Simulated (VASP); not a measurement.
# InAs (F-43m) in VASP: further runs

The runs below take InAs through single point, with PBEsol.

Program: VASP 6.6.1. These are calculated values, not measurements. Logs are shortened: lines on timing, memory, paths and dates and some standing lists are left out, and cuts for length are marked.

## 1. The cell of the first run

Symmetry: F-43m, No. 216, cubic system. Conventional cell: a = 6.098 Å, b = 6.098 Å, c = 6.098 Å, α = 90.00°, β = 90.00°, γ = 90.00°. In (site symmetry -43m) has 4 As at 2.64 Å within 3.5 Å. Within 3.5 Å of As (site symmetry -43m) lie 4 In at 2.64 Å.

## 2. Single point, PBEsol (28.35 Å³/atom)

Contents of INCAR:

```
PREC = Accurate
ENCUT = 500
EDIFF = 1E-6
ISMEAR = 0
SIGMA = 0.02
LREAL = False
LASPH = True
NELM = 120
ALGO = Normal
ISIF = 2
LWAVE = False
LCHARG = False
GGA = PS
NBANDS = 16
GGA_COMPAT = False
```

Contents of KPOINTS:

```
Automatic mesh
0
Gamma
  12 12 12
```

Contents of POSCAR:

```
InAs
1.0
    0.0000000000      3.0490601873      3.0490601873
    3.0490601873      0.0000000000      3.0490601873
    3.0490601873      3.0490601873      0.0000000000
In As
1 1
Direct
    0.0000000000      0.0000000000      0.0000000000
    0.2500000000      0.2500000000      0.2500000000
```

Potentials or basis: VASP PAW PBE potentials, release 64 (In_d, As).

Command:

```sh
cat potpaw_PBE.64/In_d/POTCAR potpaw_PBE.64/As/POTCAR > POTCAR
mpirun -np 1 vasp_std > vasp.out
```

OUTCAR:

```text
PREC = Accurate
   ENCUT = 500
   EDIFF = 1E-6
   ISMEAR = 0
   LREAL = False
   LASPH = True
   NELM = 120
   ISIF = 2
   GGA = PS

 ion  position               nearest neighbor table
   1  0.000  0.000  0.000-   2 2.64   2 2.64   2 2.64   2 2.64
   2  0.250  0.250  0.250-   1 2.64   1 2.64   1 2.64   1 2.64

  LATTYP: Found a face centered cubic cell.
 ALAT       =     6.0981203746

  Lattice vectors:

 A1 = (   0.0000000000,   3.0490601873,   3.0490601873)
 A2 = (   3.0490601873,   0.0000000000,   3.0490601873)
 A3 = (   3.0490601873,   3.0490601873,   0.0000000000)

Analysis of symmetry for initial positions (statically):
=====================================================================
 Subroutine PRICEL returns:
 Original cell was already a primitive cell.

 Routine SETGRP: Setting up the symmetry group for a
 face centered cubic supercell.

 Subroutine GETGRP returns: Found 24 space group operations
 (whereof 24 operations were pure point group operations)
 out of a pool of 48 trial point group operations.

The static configuration has the point symmetry T_d .

Analysis of symmetry for dynamics (positions and initial velocities):
=====================================================================
 Subroutine PRICEL returns:
 Original cell was already a primitive cell.

 Routine SETGRP: Setting up the symmetry group for a
 face centered cubic supercell.

 Subroutine GETGRP returns: Found 24 space group operations
 (whereof 24 operations were pure point group operations)
 out of a pool of 48 trial point group operations.

The dynamic configuration has the point symmetry T_d .

 Subroutine INISYM returns: Found 24 space group operations
 (whereof 24 operations are pure point group operations),
 and found     1 'primitive' translations

----------------------------------------------------------------------------------------

                                     Primitive cell

  volume of cell :      56.6928

  direct lattice vectors                    reciprocal lattice vectors
     0.000000000  3.049060187  3.049060187    -0.163984956  0.163984956  0.163984956
     3.049060187  0.000000000  3.049060187     0.163984956 -0.163984956  0.163984956
     3.049060187  3.049060187  0.000000000     0.163984956  0.163984956 -0.163984956

  length of vectors
     4.312022269  4.312022269  4.312022269     0.284030275  0.284030275  0.284030275

  position of ions in fractional coordinates (direct lattice)
     0.000000000  0.000000000  0.000000000
     0.250000000  0.250000000  0.250000000

  ion indices of the primitive-cell ions
   primitive index   ion index
                 1           1
                 2           2

----------------------------------------------------------------------------------------

 KPOINTS: Automatic mesh

Automatic generation of k-mesh.
 Grid dimensions read from file:
 generate k-points for:   12   12   12

 Generating k-lattice:

  Cartesian coordinates                     Fractional coordinates (reciprocal lattice)
    -0.013665413  0.013665413  0.013665413     0.083333333  0.000000000  0.000000000
     0.013665413 -0.013665413  0.013665413     0.000000000  0.083333333  0.000000000
     0.013665413  0.013665413 -0.013665413     0.000000000  0.000000000  0.083333333

  Length of vectors
     0.023669190  0.023669190  0.023669190

  Shift w.r.t. Gamma in fractional coordinates (k-lattice)
     0.000000000  0.000000000  0.000000000

 Subroutine IBZKPT returns following result:
 ===========================================

 Found     72 irreducible k-points:

 Following reciprocal coordinates:
            Coordinates               Weight
  0.000000  0.000000  0.000000      1.000000
  0.083333  0.000000  0.000000      8.000000
  0.166667  0.000000  0.000000      8.000000
  0.250000  0.000000  0.000000      8.000000
  0.333333  0.000000  0.000000      8.000000
  0.416667  0.000000  0.000000      8.000000
[... 16 lines left out ...]
  0.500000  0.166667  0.000000     24.000000
 -0.416667  0.166667  0.000000     24.000000
 [... further k-points ...]
   k-points           NKPTS =     72   k-points in BZ     NKDIM =     72   number of bands    NBANDS=     16
   number of dos      NEDOS =    301   number of ions     NIONS =      2
   total plane-waves  NPLWV =  32768
   dimension x,y,z NGX =    32 NGY =   32 NGZ =   32
   dimension x,y,z NGXF=    64 NGYF=   64 NGZF=   64
   ions per type =               1   1
   NGX,Y,Z   is equivalent  to a cutoff of  12.34, 12.34, 12.34 a.u.
   NGXF,Y,Z  is equivalent  to a cutoff of  24.67, 24.67, 24.67 a.u.
 SYSTEM =  unknown system
   PREC   = accura    normal or accurate (medium, high low for compatibility)
   ISTART =      0    job   : 0-new  1-cont  2-samecut
   ICHARG =      2    charge: 1-file 2-atom 10-const
   ISPIN  =      1    spin polarized calculation?
   LNONCOLLINEAR =      F non collinear calculations
   LSORBIT =      F    spin-orbit coupling
   LASPH  =      T    aspherical Exc in radial PAW
   ENCUT  =  500.0 eV  36.75 Ry    6.06 a.u.   7.86  7.86  7.86*2*pi/ulx,y,z
   NELM   =    120;   NELMIN=  2; NELMDL= -5     # of ELM steps
   EDIFF  = 0.1E-05   stopping-criterion for ELM
   LREAL  =      F    real-space projection
   EDIFFG = 0.1E-04   stopping-criterion for IOM
   NSW    =      0    number of steps for IOM
   IBRION =     -1    ionic relax: 0-MD 1-quasi-New 2-CG
   NFREE  =      0    steps in history (QN), initial steepest desc. (CG)
   ISIF   =      2    stress and relaxation
   ISYM   =      2    0-nonsym 1-usesym 2-fastsym
   POTIM  = 0.5000    time-step for ionic-motion
   TEBEG  =    0.0;   TEEND  =   0.0 temperature during run
   PSTRESS=    0.0 pullay stress
   NELECT =      18.0000    total number of electrons
   NUPDOWN=      -1.0000    fix difference up-down
   EMIN   =  10.00;   EMAX   =-10.00  energy-range for DOS
   EFERMI =   0.00;   METHOD = LEGACY
   ISMEAR =     0;   SIGMA  =   0.02  broadening in eV -4-tet -1-fermi 0-gaus
   EFERMI_NEDOS =   21; number of points for ismear=-14 and -15
   IALGO  =     38    algorithm
   IMIX   =      4    mixing-type and parameters
     AMIX     =   0.40;   BMIX     =  1.00
     AMIX_MAG =   1.60;   BMIX_MAG =  1.00
  volume/ion in A,a.u.               =      28.35       191.29
  Fermi-wavevector in a.u.,A,eV,Ry     =   1.116837  2.110515 16.970876  1.247324
  Thomas-Fermi vector in A             =   2.253454
   LORBIT       =      0    0 simple, 1 ext, 2 COOP (PROOUT), +10 PAW based schemes
   GGA     = PS    functional components
   LHFCALC =     F    Hartree Fock is set to
   AEXX    =    0.0000 exact exchange contribution
   IVDW    =     0    specifies the selected vdW correction
   LEPSILON=     F    determine dielectric tensor
   LRPA    =     F    only Hartree local field effects (RPA)
 non-spin polarized calculation
 Gauss-broadening in eV      SIGMA  =   0.02
  energy-cutoff  :      500.00
  volume of cell :       56.69
 maximum number of plane-waves:      1459
   NGX = 15   NGY = 15   NGZ = 15

 number of electron      17.9999994 magnetization

 Free energy of the ion-electron system (eV)
  ---------------------------------------------------
  ext. energy  EPLUGINS =         0.00000000
  ---------------------------------------------------
  free energy    TOTEN  =        -8.49050096 eV

  energy without entropy =       -8.49048311  energy(sigma->0) =       -8.49049203

 E-fermi :   4.1265     XC(G=0):  -9.1748

 val. band max:        4.1203738547   @ k =   0.0000   0.0000   0.0000
 cond. band min:       4.8201859444   @ k =   0.0833   0.0000   0.0000
 fundamental gap:      0.6998120897
 Fermi energy:         4.1264651145

 k-point     1 :       0.0000    0.0000    0.0000
  band No.  band energies     occupation
      1     -10.1608      2.00000
      2     -10.1608      2.00000
      3     -10.1608      2.00000
      4     -10.0431      2.00000
      5     -10.0431      2.00000
      6      -7.6088      2.00000
[... 8 lines left out ...]
     15      13.7207      0.00000
     16      13.7207      0.00000

 k-point     2 :       0.0833    0.0000    0.0000
  band No.  band energies     occupation
      1     -10.1695      2.00000
      2     -10.1583      2.00000
      3     -10.1583      2.00000
      4     -10.0432      2.00000
      5     -10.0432      2.00000
      6      -7.5389      2.00000
[... 8 lines left out ...]
     15      13.1297      0.00000
     16      13.1297      0.00000

 k-point     3 :       0.1667    0.0000    0.0000
  band No.  band energies     occupation
      1     -10.1923      2.00000
      2     -10.1517      2.00000
      3     -10.1517      2.00000
      4     -10.0431      2.00000
      5     -10.0431      2.00000
      6      -7.3368      2.00000
[... 8 lines left out ...]
     15      12.6260      0.00000
     16      12.6260      0.00000

 k-point     4 :       0.2500    0.0000    0.0000
  band No.  band energies     occupation
      1     -10.2218      2.00000
      2     -10.1436      2.00000
      3     -10.1436      2.00000
      4     -10.0419      2.00000
      5     -10.0419      2.00000
      6      -7.0278      2.00000
[... 8 lines left out ...]
     15      12.5855      0.00000
     16      12.5855      0.00000
[... 324 lines left out ...]
 k-point    22 :       0.4167    0.1667    0.0000
  band No.  band energies     occupation
      1     -10.2750      2.00000
      2     -10.1262      2.00000
      3     -10.1205      2.00000
      4     -10.0516      2.00000
      5     -10.0323      2.00000
      6      -6.3559      2.00000
[... 8 lines left out ...]
     15      14.0409      0.00000
     16      14.7705      0.00000

 k-point    23 :       0.5000    0.1667    0.0000
  band No.  band energies     occupation
      1     -10.2851      2.00000
      2     -10.1252      2.00000
      3     -10.1187      2.00000
      4     -10.0470      2.00000
      5     -10.0335      2.00000
      6      -6.0978      2.00000
[... 8 lines left out ...]
     15      14.3221      0.00000
     16      14.8370      0.00000

 k-point    24 :      -0.4167    0.1667    0.0000
  band No.  band energies     occupation
      1     -10.2849      2.00000
      2     -10.1256      2.00000
      3     -10.1201      2.00000
      4     -10.0425      2.00000
      5     -10.0373      2.00000
      6      -6.0575      2.00000
[... 8 lines left out ...]
     15      13.6840      0.00000
     16      14.0582      0.00000

 [... further k-points ...]

------------------------ aborting loop because EDIFF is reached ----------------------------------------

  FORCE on cell =-STRESS in cart. coord.  units (eV):
  Direction    XX          YY          ZZ          XY          YZ          ZX
  --------------------------------------------------------------------------------------
  -------------------------------------------------------------------------------------
  Total       -0.0762446     -0.0762446     -0.0762446      0.0000000      0.0000000      0.0000000
  in kB       -2.1547250     -2.1547250     -2.1547250      0.0000000      0.0000000      0.0000000
  external PRESSURE =      -2.1547250 kB  Pullay stress =       0.0000000 kB

 VOLUME and BASIS-vectors are now :
 -----------------------------------------------------------------------------
  energy-cutoff  :      500.00
  volume of cell :       56.69
      direct lattice vectors                 reciprocal lattice vectors
     0.000000000  3.049060187  3.049060187    -0.163984956  0.163984956  0.163984956
     3.049060187  0.000000000  3.049060187     0.163984956 -0.163984956  0.163984956
     3.049060187  3.049060187  0.000000000     0.163984956  0.163984956 -0.163984956

 POSITION                                       TOTAL-FORCE (eV/Angst)
 -----------------------------------------------------------------------------------
      0.00000      0.00000      0.00000         0.000000     -0.000000     -0.000000
      1.52453      1.52453      1.52453        -0.000000      0.000000      0.000000
 -----------------------------------------------------------------------------------
    total drift:                               -0.000000     -0.000000     -0.000000

  FREE ENERGIE OF THE ION-ELECTRON SYSTEM (eV)
  ---------------------------------------------------
  free  energy   TOTEN  =        -8.4905009605 eV

  energy  without entropy=       -8.4904831061  energy(sigma->0) =       -8.49049203
```

It took 26 s on 1 thread of Intel Xeon (Emerald Rapids), shared host; peak memory 0.21 GiB.

Results:

* Free energy: -8.4905 eV
* Pressure: -0.2 GPa
* Band gap on the k mesh: zero (filled and empty bands touch)

Levels at points of the mesh, in eV from the Fermi level:
```tsv
k point	band 6	band 7	band 8	band 9	band 10	band 11	band 12	band 13
(0.00, 0.00, 0.00)	-11.74	-0.42	-0.01	-0.01	-0.01	3.84	3.84	3.84
(0.50, 0.00, 0.00)	-10.33	-5.69	-0.97	-0.97	0.82	4.60	4.60	6.68
(0.50, 0.50, 0.00)	-9.81	-5.78	-2.27	-2.27	1.48	1.97	8.91	9.04
```

Caveat: semilocal functionals underestimate gaps, and a narrow one can read as zero; the PAW data sets were made with another functional, which shifts forces and pressure a little; spin-orbit coupling is left out, which moves the levels of the heavy elements.

## 3. Single point, PBEsol (25.85 Å³/atom)

This run uses another cell than the first one, of 25.85 Å³/atom.

Contents of INCAR:

```
ALGO = Normal
EDIFF = 1E-6
ENCUT = 500
GGA = PS
GGA_COMPAT = False
ISIF = 2
ISMEAR = 0
LASPH = True
LCHARG = False
LREAL = False
LWAVE = False
NBANDS = 16
NELM = 120
PREC = Accurate
SIGMA = 0.02
```

Contents of KPOINTS:

```
k-points
0
Gamma
  12 12 12
```

Contents of POSCAR:

```
InAs
1.0
    0.0000000000      2.9566069232      2.9566069232
    2.9566069232      0.0000000000      2.9566069232
    2.9566069232      2.9566069232      0.0000000000
In As
1 1
Direct
    0.0000000000      0.0000000000      0.0000000000
    0.2500000000      0.2500000000      0.2500000000
```

Potentials or basis: VASP PAW PBE potentials, release 64 (In_d, As).

Command:

```sh
cat potpaw_PBE.64/In_d/POTCAR potpaw_PBE.64/As/POTCAR > POTCAR
mpirun -np 1 vasp_std > vasp.out
```

Run time: 62 s. Hardware: 1 thread of Intel Xeon (Emerald Rapids), shared host; peak memory 0.21 GiB.

It converged, with:

- Free energy: -8.4062 eV
- Pressure: 6.1 GPa
- Band gap on the k mesh: 0.06 eV

Levels at points of the mesh, in eV from the valence-band top:
```csv
k point,band 6,band 7,band 8,band 9,band 10,band 11,band 12,band 13
"(0.00, 0.00, 0.00)",-12.35,0.00,0.00,0.00,0.06,3.88,3.88,3.88
"(0.50, 0.00, 0.00)",-10.64,-6.18,-1.10,-1.10,1.02,4.65,4.65,6.77
"(0.50, 0.50, 0.00)",-10.02,-6.19,-2.58,-2.58,1.32,1.97,9.53,9.69
```

Caveat: the cell stands under pressure; semilocal functionals underestimate gaps, and a narrow one can read as zero; the PAW data sets were made with another functional, which shifts forces and pressure a little; spin-orbit coupling is left out, which moves the levels of the heavy elements.

## 4. Single point, PBEsol (24.18 Å³/atom)

This run uses another cell than the first one, of 24.18 Å³/atom.

Contents of INCAR:

```
SYSTEM = InAs
PREC     = Accurate       ! precision mode
ENCUT    = 500            ! plane-wave cutoff, eV
EDIFF    = 1E-6           ! SCF threshold, eV
ISMEAR   = 0              ! smearing method
SIGMA    = 0.02           ! smearing width, eV
LREAL    = .False.        ! projectors in reciprocal space
LASPH    = .True.         ! aspherical terms in the spheres
NELM     = 120            ! most SCF steps
ALGO     = Normal         ! electronic algorithm
ISIF     = 2              ! what is computed and relaxed
LWAVE    = .False.        ! write WAVECAR
LCHARG   = .False.        ! write CHGCAR
GGA      = PS             ! functional
NBANDS   = 16             ! bands
GGA_COMPAT= .False.
```

Contents of KPOINTS:

```
regular mesh
0
Gamma
  12 12 12
  0 0 0
```

Contents of POSCAR:

```
InAs
1.0
    0.0000000000      2.8916053807      2.8916053807
    2.8916053807      0.0000000000      2.8916053807
    2.8916053807      2.8916053807      0.0000000000
In As
1 1
Direct
    0.0000000000      0.0000000000      0.0000000000
    0.2500000000      0.2500000000      0.2500000000
```

Command:

```sh
cat potpaw_PBE.64/In_d/POTCAR potpaw_PBE.64/As/POTCAR > POTCAR
mpirun -np 1 vasp_std > vasp.out
```

It took 48 s on 1 thread of Intel Xeon 8481C, shared host; peak memory 0.2 GiB.

Results (log left out):

```
Free energy            : -8.2165 eV
Pressure               : 12.4 GPa
Band gap on the k mesh : 0.40 eV
```

Levels at points of the mesh, in eV from the valence-band top:
```csv
k point,band 6,band 7,band 8,band 9,band 10,band 11,band 12,band 13
"(0.00, 0.00, 0.00)",-12.86,0.00,0.00,0.00,0.40,3.88,3.88,3.88
"(0.50, 0.00, 0.00)",-10.90,-6.58,-1.22,-1.22,1.17,4.67,4.67,6.79
"(0.50, 0.50, 0.00)",-10.20,-6.52,-2.85,-2.85,1.18,1.94,10.00,10.17
```

Caveat: the cell stands under pressure; semilocal functionals underestimate gaps, and a narrow one can read as zero; the PAW data sets were made with another functional, which shifts forces and pressure a little; spin-orbit coupling is left out, which moves the levels of the heavy elements.

## 5. The runs side by side

```csv
cell,gap on the mesh (eV),pressure (GPa)
"a = 4.312 Å, angles 60.0°, 2 atoms",none,-0.2
"a = 4.181 Å, angles 60.0°, 2 atoms",0.06,6.1
"a = 4.089 Å, angles 60.0°, 2 atoms",0.40,12.4
```

Alike in all rows: task single point; level PBEsol; potentials or basis VASP PAW PBE potentials, release 64 (In_d, As); no spin polarisation; k mesh 12 × 12 × 12; cutoff (eV) 500; smearing gaussian 0.02 eV.

Caveats: semilocal functionals underestimate gaps, and a narrow one can read as zero; the PAW data sets were made with another functional, which shifts forces and pressure a little; spin-orbit coupling is left out, which moves the levels of the heavy elements; the cell stands under pressure (at least some runs).

Absolute energies hang on the potentials; compare differences alone.

The gap in the log of VASP goes by the Fermi energy; the results here count the filled bands.